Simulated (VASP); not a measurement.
Mg32O31 (a cell with a defect): relaxation of the atoms with PBE+D3(BJ)

The system is Mg32O31 (a cell with a defect).

```
Mg O
1.0
     8.83320    0.00000    0.00000
     0.00000    8.83320    0.00000
     0.00000    0.00000    8.83320
Mg O
32 31
Cartesian
  4.4166 0.0000 0.0000
  6.6249 2.2083 0.0000
  6.6249 0.0000 2.2083
  0.0000 0.0000 0.0000
  2.2083 2.2083 0.0000
  4.4166 4.4166 0.0000
  6.6249 6.6249 0.0000
  2.2083 0.0000 2.2083
  4.4166 2.2083 2.2083
  6.6249 4.4166 2.2083
  4.4166 0.0000 4.4166
  6.6249 2.2083 4.4166
  6.6249 0.0000 6.6249
  0.0000 4.4166 0.0000
  2.2083 6.6249 0.0000
  0.0000 2.2083 2.2083
  2.2083 4.4166 2.2083
  4.4166 6.6249 2.2083
  0.0000 0.0000 4.4166
  2.2083 2.2083 4.4166
  4.4166 4.4166 4.4166
  6.6249 6.6249 4.4166
  2.2083 0.0000 6.6249
  4.4166 2.2083 6.6249
  6.6249 4.4166 6.6249
  0.0000 6.6249 2.2083
  0.0000 4.4166 4.4166
  2.2083 6.6249 4.4166
  0.0000 2.2083 6.6249
  2.2083 4.4166 6.6249
  4.4166 6.6249 6.6249
  0.0000 6.6249 6.6249
  6.6249 2.2083 2.2083
  0.0000 4.4166 2.2083
  0.0000 2.2083 4.4166
  4.4166 4.4166 2.2083
  6.6249 6.6249 2.2083
  0.0000 0.0000 2.2083
  4.4166 2.2083 4.4166
  6.6249 4.4166 4.4166
  0.0000 6.6249 4.4166
  6.6249 2.2083 6.6249
  0.0000 4.4166 6.6249
  0.0000 2.2083 0.0000
  2.2083 6.6249 2.2083
  4.4166 0.0000 2.2083
  2.2083 4.4166 4.4166
  4.4166 6.6249 4.4166
  6.6249 0.0000 4.4166
  2.2083 2.2083 6.6249
  4.4166 4.4166 6.6249
  6.6249 6.6249 6.6249
  0.0000 0.0000 6.6249
  4.4166 2.2083 0.0000
  6.6249 4.4166 0.0000
  0.0000 6.6249 0.0000
  2.2083 0.0000 4.4166
  2.2083 6.6249 6.6249
  4.4166 0.0000 6.6249
  2.2083 4.4166 0.0000
  4.4166 6.6249 0.0000
  6.6249 0.0000 0.0000
  2.2083 0.0000 0.0000
```

```json
{
  "Program": "VASP 6.6.1",
  "Task": "relaxation of the atoms",
  "Functional": "PBE",
  "Dispersion": "D3(BJ)",
  "Potentials or basis": "VASP PAW PBE potentials, release 64 (Mg, O)",
  "Cutoff": "520 eV",
  "k mesh": "1 × 1 × 1",
  "Occupations": "gaussian, width 0.05 eV",
  "Spin": "no spin polarisation",
  "Dipole correction": "no",
  "Further INCAR settings": "LREAL = Auto; ALGO = Normal; EDIFF = 1e-06; IBRION = 2; EDIFFG = -0.03; NSW = 80"
}
```

| Quantity | Value |
| --- | --- |
| Energy gained by relaxing | 2.7 meV/atom |
| Ionic steps | 6 |
| Pressure after relaxing | -16.3 GPa |
| Largest force after relaxing | 0.019 eV/Å |
| Band gap on the k mesh | 2.08 eV |
| Dispersion energy per atom | -0.254 eV |

Forces on the atoms (eV/Å):
```
Mg   0.011 -0.011 -0.011
Mg   0.000  0.000 -0.008
Mg   0.000 -0.008  0.000
Mg  -0.011 -0.011 -0.011
Mg   0.000  0.000  0.003
Mg   0.011  0.011 -0.011
Mg   0.000  0.000 -0.017
Mg   0.000  0.003  0.000
Mg  -0.003  0.000  0.000
Mg   0.000  0.008  0.000
Mg   0.011 -0.011  0.011
Mg   0.000  0.000  0.008
Mg   0.000 -0.017  0.000
Mg  -0.011  0.011 -0.011
Mg   0.000  0.000 -0.008
Mg   0.003  0.000  0.000
Mg   0.000 -0.003  0.000
Mg   0.008  0.000  0.000
Mg  -0.011 -0.011  0.011
Mg   0.000  0.000 -0.003
Mg   0.011  0.011  0.011
Mg   0.000  0.000  0.017
Mg   0.000 -0.008  0.000
Mg   0.008  0.000  0.000
Mg   0.000  0.017  0.000
Mg  -0.008  0.000  0.000
Mg  -0.011  0.011  0.011
Mg   0.000  0.000  0.008
Mg  -0.008  0.000  0.000
Mg   0.000  0.008  0.000
Mg   0.017  0.000  0.000
Mg  -0.017  0.000  0.000
O    0.000  0.000  0.000
O   -0.006  0.006  0.000
O   -0.006  0.000  0.006
O    0.006  0.006  0.000
O    0.000  0.000  0.000
O   -0.006 -0.006  0.000
O    0.006  0.000  0.006
O    0.000  0.012  0.012
O   -0.012  0.000  0.012
O    0.000  0.000  0.000
O   -0.012  0.012  0.000
O   -0.006  0.000 -0.006
O    0.000  0.000  0.000
O    0.006 -0.006  0.000
O    0.000  0.006  0.006
O    0.012  0.000  0.012
O    0.000 -0.012  0.012
O    0.000  0.000  0.000
O    0.012  0.012  0.000
O    0.000  0.000  0.000
O   -0.012 -0.012  0.000
O    0.006  0.000 -0.006
O    0.000  0.012 -0.012
O   -0.012  0.000 -0.012
O    0.000 -0.006  0.006
O    0.000  0.000  0.000
O    0.012 -0.012  0.000
O    0.000  0.006 -0.006
O    0.012  0.000 -0.012
O    0.000 -0.012 -0.012
O    0.000 -0.006 -0.006
```

The path:
| step | energy change (eV) | largest force (eV/Å) | pressure (GPa) |
| --- | --- | --- | --- |
| 1 | 0.0000 | 0.6945 | -16.80 |
| 2 | -0.1119 | 0.3473 | -16.63 |
| 3 | -0.1450 | 0.1361 | -16.42 |
| 4 | -0.1626 | 0.0721 | -16.39 |
| 5 | -0.1688 | 0.1015 | -16.35 |
| 6 | -0.1730 | 0.0188 | -16.33 |

Final structure:
```
Mg O
1.0
     8.83320    0.00000    0.00000
     0.00000    8.83320    0.00000
     0.00000    0.00000    8.83320
Mg O
32 31
Cartesian
  4.4144 0.0022 0.0022
  6.6249 2.2083 8.8145
  6.6249 8.8145 2.2083
  0.0022 0.0022 0.0022
  2.2083 2.2083 8.7498
  4.4144 4.4144 0.0022
  6.6249 6.6249 8.8302
  2.2083 8.7498 2.2083
  4.5000 2.2083 2.2083
  6.6249 4.4353 2.2083
  4.4144 0.0022 4.4144
  6.6249 2.2083 4.4353
  6.6249 8.8302 6.6249
  0.0022 4.4144 0.0022
  2.2083 6.6249 8.8145
  8.7498 2.2083 2.2083
  2.2083 4.5000 2.2083
  4.4353 6.6249 2.2083
  0.0022 0.0022 4.4144
  2.2083 2.2083 4.5000
  4.4144 4.4144 4.4144
  6.6249 6.6249 4.4196
  2.2083 8.8145 6.6249
  4.4353 2.2083 6.6249
  6.6249 4.4196 6.6249
  8.8145 6.6249 2.2083
  0.0022 4.4144 4.4144
  2.2083 6.6249 4.4353
  8.8145 2.2083 6.6249
  2.2083 4.4353 6.6249
  4.4196 6.6249 6.6249
  8.8302 6.6249 6.6249
  6.6249 2.2083 2.2083
  8.8315 4.4183 2.2083
  8.8315 2.2083 4.4183
  4.4183 4.4183 2.2083
  6.6249 6.6249 2.2083
  8.8315 8.8315 2.2083
  4.4183 2.2083 4.4183
  6.6249 4.4133 4.4133
  0.0033 6.6249 4.4133
  6.6249 2.2083 6.6249
  0.0033 4.4133 6.6249
  8.8315 2.2083 8.8315
  2.2083 6.6249 2.2083
  4.4183 8.8315 2.2083
  2.2083 4.4183 4.4183
  4.4133 6.6249 4.4133
  6.6249 0.0033 4.4133
  2.2083 2.2083 6.6249
  4.4133 4.4133 6.6249
  6.6249 6.6249 6.6249
  0.0033 0.0033 6.6249
  4.4183 2.2083 8.8315
  6.6249 4.4133 0.0033
  0.0033 6.6249 0.0033
  2.2083 8.8315 4.4183
  2.2083 6.6249 6.6249
  4.4133 0.0033 6.6249
  2.2083 4.4183 8.8315
  4.4133 6.6249 0.0033
  6.6249 0.0033 0.0033
  2.2083 8.8315 8.8315
```

Levels at points of the mesh, in eV from the valence-band top:
| k point | band 123 | band 124 | band 125 | band 126 | band 127 | band 128 |
| --- | --- | --- | --- | --- | --- | --- |
| (0.00, 0.00, 0.00) | -2.10 | -2.10 | 0.00 | 2.08 | 3.83 | 3.83 |

Wall time 22 min on 1 thread of Intel(R) Xeon(R) Processor (Emerald Rapids), with other jobs on the host, peak memory 0.77 GiB.

Caveat: the k points lie up to 0.71 Å⁻¹ apart.
